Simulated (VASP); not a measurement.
Set up this calculation in VASP 6.6.1, as the native input.

| Property | Result |
| --- | --- |
| Task | single point |
| Functional | PBE |
| Potentials or basis | VASP PAW PBE potentials, release 64 (Sc_sv, Si, Se) |
| Cutoff | 520 eV |
| k mesh | 6 × 6 × 2 |
| Occupations | gaussian, width 0.1 eV |
| Spin | no spin polarisation |
| Dipole correction | no |
| Further INCAR settings | ALGO = Normal; EDIFF = 1e-06; NBANDS = 29 |

The structure of Sc2Si3Se lies in POSCAR:

```
Sc2Si3Se
1.0
    4.0084700600      0.0000000000      0.0000000000
   -2.0042350300      3.4714369000      0.0000000000
    0.0000000000      0.0000000000      7.7304052100
Sc Si Se
2 3 1
Direct
    0.0000000000      0.0000000000      0.2233981700
    0.0000000000      0.0000000000      0.7766018300
    0.3333333300      0.6666666700      0.0438763200
    0.6666666700      0.3333333300      0.9561236800
    0.0000000000      0.0000000000      0.5000000000
    0.0000000000      0.0000000000      0.0000000000
```

The cell was generated, and may not be a known phase.

The input as run:

INCAR

```
SYSTEM = Sc2Si3Se
ALGO = Normal
EDIFF = 1E-6
ENCUT = 520
GGA = PE
ISIF = 2
ISMEAR = 0
LASPH = .TRUE.
LCHARG = .TRUE.
LELF = .TRUE.
LREAL = .FALSE.
LVHAR = .TRUE.
LWAVE = .FALSE.
NBANDS = 29
NELM = 80
PREC = Accurate
SIGMA = 0.1
```

KPOINTS

```
k-points
0
G
  6 6 2
  0 0 0
```

Potentials or basis: VASP PAW PBE potentials, release 64 (Sc_sv, Si, Se).

Run with:

```console
$ cat potpaw_PBE.64/Sc_sv/POTCAR potpaw_PBE.64/Si/POTCAR potpaw_PBE.64/Se/POTCAR > POTCAR
$ mpirun -np 1 vasp_std > vasp.out
```

It gave:

* Pressure: 82.2 GPa
* Largest force: 28.508 eV/Å
* Band gap on the k mesh: zero (bands 20 and 21 overlap by 0.98 eV)

Caveat: the k points lie up to 0.41 Å⁻¹ apart, too coarse for converged energies and pressures of a metal; atoms lie so close that the PAW spheres overlap strongly, which falsifies energies and pressures; forces of over 1 eV/Å act on the atoms, so gaps and moduli don't describe the material at rest.

Wall time 25 s on 1 thread of Intel(R) Xeon(R) 6975P-C (Granite Rapids), on a shared host, peak memory 0.23 GiB.
